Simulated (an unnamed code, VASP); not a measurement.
**One calculation of SiO2, two programs**

Contents of INCAR:

```
  PREC = Accurate
  ENCUT = 1340
  EDIFF = 1E-6
  ISMEAR = 0
  SIGMA = 0.05
  LREAL = False
  LASPH = True
  NELM = 120
  ALGO = Normal
  ISIF = 2
  LWAVE = False
  LCHARG = False
  NBANDS = 25
  GGA_COMPAT = False
```

File KPOINTS:

```
Automatic mesh
0
Gamma
  6 6 8
```

The input POSCAR:

```
SiO2
1.0
    4.2549000000      0.0000000000      0.0000000000
    0.0000000000      4.2549000000      0.0000000000
    0.0000000000      0.0000000000      2.4058000000
Si O
2 4
Direct
    0.5000000000      0.5000000000      0.5000000000
    0.0000000000      0.0000000000      0.0000000000
    0.6944252994      0.6944252994      0.0000000000
    0.1944252994      0.8055747006      0.5000000000
    0.3055747006      0.3055747006      0.0000000000
    0.8055747006      0.1944252994      0.5000000000
```

Input for the unnamed code:

```yaml
crystal:
  lattice:
    - [4.2549, 0.0, 0.0]
    - [0.0, 4.2549, 0.0]
    - [0.0, 0.0, 2.4058]
  atoms:
    - { symbol: Si, position: [0.5, 0.5, 0.5] }
    - { symbol: Si, position: [0.0, 0.0, 0.0] }
    - { symbol: O, position: [0.6944252994, 0.6944252994, 0.0] }
    - { symbol: O, position: [0.1944252994, 0.8055747006, 0.5] }
    - { symbol: O, position: [0.3055747006, 0.3055747006, 0.0] }
    - { symbol: O, position: [0.8055747006, 0.1944252994, 0.5] }
basis:
  ecutwfc: 520.0
kpoints:
  mp_grid: { grid: [6, 6, 8] }
hamiltonian:
  xc: lda
  pseudopotentials: { kind: paw, paw: { folder: soft_1 } }
scf:
  occupations: { method: gaussian, width: 0.05 }
output:
  forces: true
  stress: true
  eigenvalues: true
```

Alike in both runs: task single point; functional LDA; k mesh 6 × 6 × 8; occupations gaussian, width 0.05 eV; no spin polarisation.

|  | VASP | unnamed code |
| --- | --- | --- |
| version | VASP 6.6.1 | unnamed code |
| potentials or method | VASP PAW LDA potentials, release 64 (Si, O_h) | scalar-relativistic, plane waves, PAW |
| plane-wave cutoff (eV) | 1340 | 520 |
| valence electrons in the cell | 32 | 32 |

The unnamed code gave:

```
gap on the k mesh at the Fermi level (eV) : 6.88
least direct gap on the mesh (eV)         : 6.88
rms of the force components (eV/Å)        : 0.060
```

Task: What did VASP give for the same quantities?

Result: gap on the k mesh at the Fermi level (eV): 6.89; least direct gap on the mesh (eV): 6.89; rms of the force components (eV/Å): 0.038.

The unnamed code warns that its potentials were made for another functional, while VASP's fit it. LDA's correlation is that of Perdew and Zunger in VASP and of Perdew and Wang (1992) in the unnamed code. Atom by atom the forces differ by 0.021 eV/Å (rms over components).

How long it took:

|  | unnamed code | VASP |
| --- | --- | --- |
| wall time | 3.6 s | not given |
| run on | 2 threads | 1 core |
| processor | Arm Neoverse N1 | Intel Xeon Platinum 8259CL (Skylake/Cascade Lake) |
| launch command | `dft run input.yaml --threads 2 --pin off --max-ram 4096MiB --backend cpu --events-out ev --progress --plain --runs-dir out` | `mpirun -np 1 vasp_std > vasp.out` |

Each run was timed once on a host shared with other jobs, which can slow it. A time includes anything else that the run computed. The unnamed code was a development build.
